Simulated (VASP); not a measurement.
Wanted: the native input for a VASP 6.6.1 run.

* Task: single point
* Functional: PBEsol
* Potentials or basis: VASP PAW PBE potentials, release 64 (H, Si, F, Al)
* Cutoff: 520 eV
* k mesh: 2 × 2 × 1
* Occupations: gaussian, width 0.05 eV
* Spin: no spin polarisation
* Dipole correction: no
* Further INCAR settings: LREAL = Auto; ALGO = Normal; EDIFF = 1e-06; NBANDS = 78; NELMDL = -8

The structure of AlSi20H8F3 lies in POSCAR:

```
AlSi20H8F3
1.0
    7.6791800000      0.0000000000      0.0000000000
    0.0000000000      7.6791800000      0.0000000000
    0.0000000000      0.0000000000     19.7980200000
H Si F Al
8 20 3 1
Direct
    0.4093920184      0.0000000000      0.0505101015
    0.0906079816      0.0000000000      0.0505101015
    0.9093920184      0.0000000000      0.0505101015
    0.5906079816      0.0000000000      0.0505101015
    0.4093920184      0.5000000000      0.0505101015
    0.0906079816      0.5000000000      0.0505101015
    0.9093920184      0.5000000000      0.0505101015
    0.5906079816      0.5000000000      0.0505101015
    0.2500000000      0.0000000000      0.0942265944
    0.7500000000      0.0000000000      0.0942265944
    0.2500000000      0.5000000000      0.0942265944
    0.7500000000      0.5000000000      0.0942265944
    0.2498959524      0.2497915142      0.1595342363
    0.7477164228      0.2494248084      0.1598257300
    0.2475024677      0.7492858613      0.1642369793
    0.7447864225      0.7497980253      0.1650802454
   -0.0014246313      0.2520620691      0.2253476863
    0.4977452020      0.2427074245      0.2272669186
   -0.0033408515      0.7481681638      0.2338776302
    0.4934685735      0.7477965095      0.2365014784
    0.0007143992      0.0091774122      0.2964629291
    0.4751197393      0.0051930024      0.3031530931
   -0.0022347438      0.4905704776      0.3003805936
    0.4888372196      0.4844294573      0.2995457121
    0.2312879761      0.0742305819      0.3745411915
    0.7402703153      0.0910980079      0.3515824310
    0.2418196995      0.3894586401      0.3610654500
    0.7431260890      0.4058251011      0.3568055795
    0.7727153160      0.0232000031      0.4338352522
    0.2457491555      0.4760684083      0.4362422606
    0.7440794460      0.4654411018      0.4356099751
    0.9896946028      0.8488899856      0.4287019106
```

One way to write it, as run:

INCAR

```
SYSTEM = AlSi20H8F3
ALGO = Normal
EDIFF = 1E-6
ENCUT = 520
GGA = PS
GGA_COMPAT = .FALSE.
ISIF = 2
ISMEAR = 0
LASPH = .TRUE.
LCHARG = .FALSE.
LREAL = Auto
LWAVE = .FALSE.
NBANDS = 78
NELM = 120
NELMDL = -8
PREC = Accurate
SIGMA = 0.05
```

KPOINTS

```
k-points
0
G
  2 2 1
  0 0 0
```

Potentials or basis: VASP PAW PBE potentials, release 64 (H, Si, F, Al).

Run with:

```sh
$ cat potpaw_PBE.64/H/POTCAR potpaw_PBE.64/Si/POTCAR potpaw_PBE.64/F/POTCAR potpaw_PBE.64/Al/POTCAR > POTCAR
$ mpirun -np 1 vasp_std > vasp.out
```

Results of the run:

```yaml
Largest_force: 0.496 eV/Å
Band_gap_on_the_k_mesh: 0.87 eV (least direct gap 1.04 eV)
```

Caveat: there is no dipole correction, which matters where the two faces differ; the PAW data sets were made with another functional, which shifts forces and pressure a little.

Wall time 24 min on 1 thread of Oxide Virtual Turin-like Processor, on a shared host, peak memory 1.1 GiB.
